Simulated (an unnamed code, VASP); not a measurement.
Si2W in VASP and in the unnamed code

INCAR

```
SYSTEM = Si2W
ALGO = Normal
EDIFF = 1E-6
EDIFFG = -0.01
ENCUT = 600
GGA = PE
IBRION = 2
ISIF = 3
ISMEAR = -1
LASPH = .True.
LCHARG = .False.
LREAL = .False.
LWAVE = .False.
NELM = 80
NSW = 60
PREC = Accurate
SIGMA = 0.05
```

File KPOINTS:

```
k-points
0
Gamma
  12 12 12
  0 0 0
```

POSCAR

```
Si2W
1.0
   -1.6069000000      1.6069000000      3.9149500000
    1.6069000000     -1.6069000000      3.9149500000
    1.6069000000      1.6069000000     -3.9149500000
W Si
1 2
Direct
    0.0000000000      0.0000000000      0.0000000000
    0.6653000000      0.6653000000      0.0000000000
    0.3347000000      0.3347000000      0.0000000000
```

Contents of input.yaml:

```yaml
crystal:
  lattice:
    - [-1.6069, 1.6069, 3.91495]
    - [1.6069, -1.6069, 3.91495]
    - [1.6069, 1.6069, -3.91495]
  atoms:
    - { symbol: W, position: [0.0, 0.0, 0.0] }
    - { symbol: Si, position: [0.6653, 0.6653, 0.0] }
    - { symbol: Si, position: [0.3347, 0.3347, 0.0] }
hamiltonian:
  xc: pbe
  pseudopotentials: { kind: paw }
kpoints:
  mp_grid: { grid: [12, 12, 12] }
scf:
  occupations: { method: fermi_dirac, width: 0.05 }
output:
  forces: true
  stress: true
  eigenvalues: true
relax:
  f_tol: 0.01
  max_steps: 40
  cell: { stress_tol: 0.05 }
```

Alike in both runs: task relaxation of cell and atoms; functional PBE; k mesh 12 × 12 × 12; occupations fermi-dirac, width 0.05 eV; no spin polarisation.

|  | VASP | unnamed code |
| --- | --- | --- |
| version | VASP 6.6.1 | unnamed code |
| potentials or method | VASP PAW PBE potentials, release 64 (W_sv, Si) | unnamed-code PAW |
| plane-wave cutoff (eV) | 600 | 420 |
| valence electrons in the cell | 22 | 22 |

VASP gave:

```
gap on the k mesh at the Fermi level, each at its own relaxed structure (eV)  : none
relaxed volume (Å³/atom)                                                      : 13.68
relaxed length of the cell vector where the two differ most in proportion (Å) : 4.549
```

Question: What did the unnamed code give for the same quantities?

Answer: gap on the k mesh at the Fermi level, each at its own relaxed structure (eV): none; relaxed volume (Å³/atom): 13.67; relaxed length of the cell vector where the two differ most in proportion (Å): 4.549.

A gap of «none» marks a metal or a gap that the smearing closes.

Neither program's run includes spin-orbit coupling. Noted on the unnamed code's run: the plane-wave basis is chosen anew once the cell has moved, so the energies of steps on either side of that aren't comparable.

Time and hardware:

- unnamed code: 14 s of wall time on 2 threads of an Arm Neoverse V2, started by `dft run input.yaml --threads 2 --pin off --max-ram 5632MiB --backend cpu --events-out ev --progress --plain --runs-dir out`.

Each time is that of a single run on a shared host, so it is rough. The unnamed code's time covers its whole relaxation, of 5 steps. The unnamed code was a development build.
